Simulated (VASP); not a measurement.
# Re (Immm) in VASP: notebook, part 2 of 2

VASP 6.6.1. Earlier steps stand in the parts before.

### Step 4. Single point, PBEsol (strain -0.0100 x Voigt [0, 0, 0, 0, 0, 1])

File INCAR:

```
SYSTEM = Re
PREC = Accurate ; ENCUT = 520
EDIFF = 1E-6 ; ISMEAR = 0
SIGMA = 0.15 ; LREAL = .FALSE.
LASPH = .TRUE. ; NELM = 100
ALGO = Fast ; ISIF = 2
LWAVE = .FALSE. ; LCHARG = .FALSE.
GGA = PS ; NBANDS = 10
```

File KPOINTS:

```
Automatic mesh
0
G
  20 20 20
  0 0 0
```

File POSCAR:

```
Re
1.0
   -0.0098750000      1.9750000000      1.9750000000
    1.9750000000     -0.0098750000      1.9750000000
    1.9651250000      1.9651250000      0.0000000000
Re
1
Direct
    0.0000000000      0.0000000000      0.0000000000
```

Potentials or basis: VASP PAW PBE potentials, release 64 (Re).

On the command line:

```sh
cat potpaw_PBE.64/Re/POTCAR > POTCAR
mpirun -np 1 vasp_std > vasp.out
```

OUTCAR:

```text
SYSTEM = Re
   PREC = Accurate
   ENCUT = 520
   EDIFF = 1E-6
   ISMEAR = 0
   LREAL = .FALSE.
   LASPH = .TRUE.
   NELM = 100
   ISIF = 2
   GGA = PS

 ion  position               nearest neighbor table
   1  0.000  0.000  0.000-

  LATTYP: Found a body centered orthorhombic cell.
 ALAT       =     2.7791064268
 B/A-ratio  =     1.0100502513
 C/A-ratio  =     1.4213201632

  Lattice vectors:

 A1 = (   0.0098750000,  -1.9750000000,  -1.9750000000)
 A2 = (  -0.0098750000,   1.9750000000,  -1.9750000000)
 A3 = (   1.9750000000,  -0.0098750000,   1.9750000000)

[... 485 lines left out ...]
      4       5.8208      2.00000
      5       9.7604      0.00000
      6      10.4947      0.00000
      7      18.7342      0.00000
      8      22.4281      0.00000
      9      28.0674      0.00000
     10      29.8419      0.00000

 [... further k-points ...]
[... 5 lines left out ...]
  --------------------------------------------------------------------------------------
  -------------------------------------------------------------------------------------
  Total       -1.8264739     -1.8264739     -1.8307406      0.1888481      0.0000000      0.0000000
  in kB     -189.9343945   -189.9343945   -190.3780854     19.6382459      0.0000000      0.0000000
  external PRESSURE =    -190.0822915 kB  Pullay stress =       0.0000000 kB

 VOLUME and BASIS-vectors are now :
 -----------------------------------------------------------------------------
  energy-cutoff  :      520.00
  volume of cell :       15.41
      direct lattice vectors                 reciprocal lattice vectors
    -0.009875000  1.975000000  1.975000000    -0.251905032  0.251905032  0.253164557
     1.975000000 -0.009875000  1.975000000     0.251905032 -0.251905032  0.253164557
     1.965125000  1.965125000  0.000000000     0.254436741  0.254436741 -0.253164557

 POSITION                                       TOTAL-FORCE (eV/Angst)
 -----------------------------------------------------------------------------------
      0.00000      0.00000      0.00000        -0.000000      0.000000      0.000000
 -----------------------------------------------------------------------------------
    total drift:                               -0.000000      0.000000     -0.000000

  FREE ENERGIE OF THE ION-ELECTRON SYSTEM (eV)
  ---------------------------------------------------
  free  energy   TOTEN  =       -13.2569873365 eV

  energy  without entropy=      -13.2470403414  energy(sigma->0) =      -13.25201384
```

stdout:

```text
POSCAR found type information on POSCAR Re
 POSCAR found :  1 types and       1 ions
 scaLAPACK will be used
 -----------------------------------------------------------------------------
|                                                                             |
|                                                                             |
|     You enforced a specific xc type in the INCAR file but a different       |
|     I HOPE YOU KNOW WHAT YOU ARE DOING!                                     |
|                                                                             |
 -----------------------------------------------------------------------------

 LDA part: xc-table for (Slater+PW92), standard interpolation
 POSCAR, INCAR and KPOINTS ok, starting setup
 FFT: planning ... GRIDC
 FFT: planning ... GRID_SOFT
 FFT: planning ... GRID
 WAVECAR not read
 entering main loop
```

Run time: 78 s. Hardware: 1 thread of Intel Xeon 6975P-C (Granite Rapids), shared host; peak memory 0.3 GiB.

Results:

```
Free energy            : -13.2570 eV
Pressure               : -19.0 GPa
Band gap on the k mesh : zero (an odd number of electrons rules out a gap without spin polarisation)
```

Levels at points of the mesh, in eV from the Fermi level:
```csv
k point,band 2,band 3,band 4,band 5,band 6,band 7
"(0.00, 0.00, 0.00)",-1.89,-1.81,-1.71,1.17,1.17,13.90
"(0.50, 0.00, 0.00)",-2.05,-1.91,0.09,3.48,3.59,9.22
"(0.50, 0.50, 0.00)",-5.61,2.60,3.50,4.25,4.26,11.72
"(0.00, 0.00, 0.50)",-2.08,-1.95,0.19,3.52,3.63,9.36
"(0.50, 0.00, 0.50)",-5.61,2.61,3.49,4.25,4.26,11.90
```

Caveat: the cell differs from its parent crystal (strain -0.0100 x Voigt [0, 0, 0, 0, 0, 1]); the cell stands under tension; the PAW data sets were made with another functional, which shifts forces and pressure a little; spin-orbit coupling is left out, which moves the levels of the heavy elements.

### Step 5. Single point, PBEsol (strain +0.0050 x Voigt [0, 0, 0, 0, 0, 1])

File INCAR:

```
PREC = Accurate
ENCUT = 520
EDIFF = 1E-6
ISMEAR = 0
SIGMA = 0.15
LREAL = False
LASPH = True
NELM = 80
ALGO = Fast
ISIF = 2
LWAVE = False
LCHARG = False
GGA = PS
NBANDS = 10
```

File KPOINTS:

```
regular mesh
0
Gamma
  20 20 20
```

File POSCAR:

```
Re
1.0
    0.0049375000      1.9750000000      1.9750000000
    1.9750000000      0.0049375000      1.9750000000
    1.9799375000      1.9799375000      0.0000000000
Re
1
Direct
    0.0000000000      0.0000000000      0.0000000000
```

On the command line:

```sh
cat potpaw_PBE.64/Re/POTCAR > POTCAR
mpirun -np 1 vasp_std > vasp.out
```

Wall time 76 s (1 thread of Intel Xeon 6975P-C (Granite Rapids), shared host); peak memory 0.3 GiB.

The run converged. Its results:

| Quantity | Value |
| --- | --- |
| Free energy | -13.2577 eV |
| Pressure | -19.0 GPa |
| Band gap on the k mesh | zero (an odd number of electrons rules out a gap without spin polarisation) |

Stress tensor (GPa, compression positive):
```
-19.03  -0.98   0.00
 -0.98 -19.03   0.00
  0.00   0.00 -19.04
```

Levels at points of the mesh, in eV from the Fermi level:
```
           k point  band 2  band 3  band 4  band 5  band 6  band 7
(0.00, 0.00, 0.00)   -1.85   -1.80   -1.76    1.17    1.17   13.90
(0.50, 0.00, 0.00)   -2.04   -1.97    0.17    3.54    3.59    9.32
(0.50, 0.50, 0.00)   -5.61    2.60    3.50    4.25    4.26   11.81
(0.00, 0.00, 0.50)   -2.02   -1.95    0.11    3.52    3.57    9.25
(0.50, 0.00, 0.50)   -5.61    2.60    3.50    4.25    4.26   11.90
```

Caveat: the cell differs from its parent crystal (strain +0.0050 x Voigt [0, 0, 0, 0, 0, 1]); the cell stands under tension; the PAW data sets were made with another functional, which shifts forces and pressure a little; spin-orbit coupling is left out, which moves the levels of the heavy elements.

### Step 6. Overview

| cell | gap on the mesh (eV) | pressure (GPa) |
| --- | --- | --- |
| a = 2.793, b = 2.793, c = 2.765 Å, angles 60.3, 60.3, 60.7°, 1 atom | none | -18.9 |
| a = 2.793, b = 2.793, c = 2.814 Å, angles 59.8, 59.8, 59.5°, 1 atom | none | -19.0 |
| a = 2.793, b = 2.793, c = 2.779 Å, angles 60.2, 60.2, 60.3°, 1 atom | none | -19.0 |
| a = 2.793, b = 2.793, c = 2.800 Å, angles 59.9, 59.9, 59.8°, 1 atom | none | -19.0 |

Alike in all rows: task single point; level PBEsol; potentials or basis VASP PAW PBE potentials, release 64 (Re); no spin polarisation; k mesh 20 × 20 × 20; cutoff (eV) 520; smearing gaussian 0.15 eV.

Caveats: the cell stands under tension; the PAW data sets were made with another functional, which shifts forces and pressure a little; spin-orbit coupling is left out, which moves the levels of the heavy elements.

Absolute energies hang on the potentials; compare differences alone.
